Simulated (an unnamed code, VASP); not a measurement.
## PtSe: VASP beside the unnamed code

INCAR

```
SYSTEM = PtSe
PREC = Accurate
ENCUT = 600
EDIFF = 1E-6
ISMEAR = -1
SIGMA = 0.05
LREAL = .False.
LASPH = .True.
NELM = 150
ALGO = Normal
ISIF = 3
LWAVE = .False.
LCHARG = .False.
LMAXMIX = 4
LDAU = .True.
LDAUTYPE = 2
LDAUL = 2 -1
LDAUU = 6 0
LDAUJ = 0 0
LDAUPRINT = 1
GGA = PE
IBRION = 2
NSW = 60
EDIFFG = -0.01
```

File KPOINTS:

```
regular mesh
0
Gamma
  8 8 8
  0 0 0
```

File POSCAR:

```
PtSe
1.0
    0.0000000000      2.7984111300      2.7984111300
    2.7984111300      0.0000000000      2.7984111300
    2.7984111300      2.7984111300      0.0000000000
Pt Se
1 1
Direct
    0.5000000000      0.5000000000      0.5000000000
    0.0000000000      0.0000000000      0.0000000000
```

File input.yaml:

```yaml
crystal:
  lattice:
    - [0.0, 2.79841113, 2.79841113]
    - [2.79841113, 0.0, 2.79841113]
    - [2.79841113, 2.79841113, 0.0]
  atoms:
    - { symbol: Pt, position: [0.5, 0.5, 0.5] }
    - { symbol: Se, position: [0.0, 0.0, 0.0] }
hamiltonian:
  xc: pbe
  pseudopotentials: { kind: paw }
  hubbard: { sites: [{ species: Pt, l: d, u_eff: 6.0 }] }
kpoints:
  mp_grid: { grid: [8, 8, 8] }
scf:
  occupations: { method: fermi_dirac, width: 0.05 }
output:
  forces: true
  stress: true
  eigenvalues: true
  write_density: true
  write_potential: true
  elf: true
  volumetric_format: npy
relax:
  f_tol: 0.01
  max_steps: 40
  cell: { stress_tol: 0.05 }
```

Alike in both runs: task relaxation of cell and atoms; functional PBE; k mesh 8 × 8 × 8; occupations fermi-dirac, width 0.05 eV; no spin polarisation; Hubbard terms Pt d U = 6.0 eV.

|  | VASP | unnamed code |
| --- | --- | --- |
| version | VASP 6.6.1 | unnamed code |
| potentials or method | VASP PAW PBE potentials, release 64 (Pt, Se) | unnamed-code PAW |
| plane-wave cutoff (eV) | 600 | 420 |
| valence electrons in the cell | 16 | 34 |

|  | VASP | unnamed code | unnamed code less VASP |
| --- | --- | --- | --- |
| gap on the k mesh at the Fermi level, each at its own relaxed structure (eV) | none | none | - |
| relaxed volume (Å³/atom) | 17.73 | 18.62 | +0.887 |
| relaxed cell length with the largest relative difference (Å) | 3.688 | 3.748 | +0.0605 |

The programs project onto different local orbitals, so the same U acts differently, and such runs can settle in different states. A gap of «none» marks a metal or a gap that the smearing closes. VASP's potentials hold 16 valence electrons a cell and the unnamed code's 34, so a difference there can come from the potentials and not from the codes.

Spin-orbit coupling is off throughout. Noted on VASP's run: the volume moved by over 15 %. Noted on the unnamed code's run: the volume moved by over 15 %; the plane-wave basis is chosen anew once the cell has moved, so the energies of steps on either side of that aren't comparable.

Time and hardware:

- unnamed code: 4.8 s of wall time on 2 threads of an Intel Xeon Platinum 8488C (Sapphire Rapids), started by `dft run input.yaml --threads 2 --pin off --max-ram 5632MiB --backend cpu --events-out ev --progress --plain --runs-dir out`.

Each time is that of a single run on a host shared with other jobs, which can slow it. The unnamed code's time covers its whole relaxation, of 5 steps. The unnamed code was a development build.
